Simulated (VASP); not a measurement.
A run of VASP 6.6.1:

Contents of POSCAR:

```
PtS2
1.0
    1.7388860085      1.0039463063      5.1022483029
   -1.7388860085      1.0039463063      5.1022483029
    0.0000000000     -2.0078926090      5.1022483036
Pt S
1 2
Direct
    0.9972172688      0.9972172688      0.9972172688
    0.4252330500      0.4252330500      0.4252330500
    0.2435506812      0.2435506812      0.2435506812
```

File INCAR.step1:

```
PREC = Accurate
ENCUT = 520
ISMEAR = -1
SIGMA = 0.03
LREAL = F
LASPH = T
NELM = 60
NBANDS = 18
GGA = PE
ALGO = Normal
EDIFF = 1E-4
LWAVE = T
LCHARG = F
```

File INCAR.step2:

```
PREC = Accurate
ENCUT = 520
EDIFF = 1E-6
ISMEAR = -1
SIGMA = 0.03
LREAL = F
LASPH = T
NELM = 60
ALGO = Normal
ISIF = 2
LWAVE = F
LCHARG = T
METAGGA = R2SCAN
LMIXTAU = T
LUSE_VDW = T
IVDW_NL = 2
BPARAM = 11.95
CPARAM = 0.0093
LELF = T
LVHAR = T
NBANDS = 18
ISTART = 1
```

KPOINTS

```
Automatic mesh
0
Gamma
  8 8 8
```

Potentials or basis: VASP PAW PBE potentials, release 64 (Pt, S).

Run with:

```bash
$ cat potpaw_PBE.64/Pt/POTCAR potpaw_PBE.64/S/POTCAR > POTCAR
$ cp INCAR.step1 INCAR
$ mpirun -np 1 vasp_std > vasp.out
$ cp INCAR.step2 INCAR
$ mpirun -np 1 vasp_std > vasp.out
```

Hardware: 1 thread of Intel(R) Xeon(R) 6975P-C (Granite Rapids) (shared host).

Question: Estimate the wall time of this run.

Answer: It took 5.7 min on 1 thread of Intel(R) Xeon(R) 6975P-C (Granite Rapids), with other jobs on the host, peak memory 0.57 GiB. Counts: k points 65.
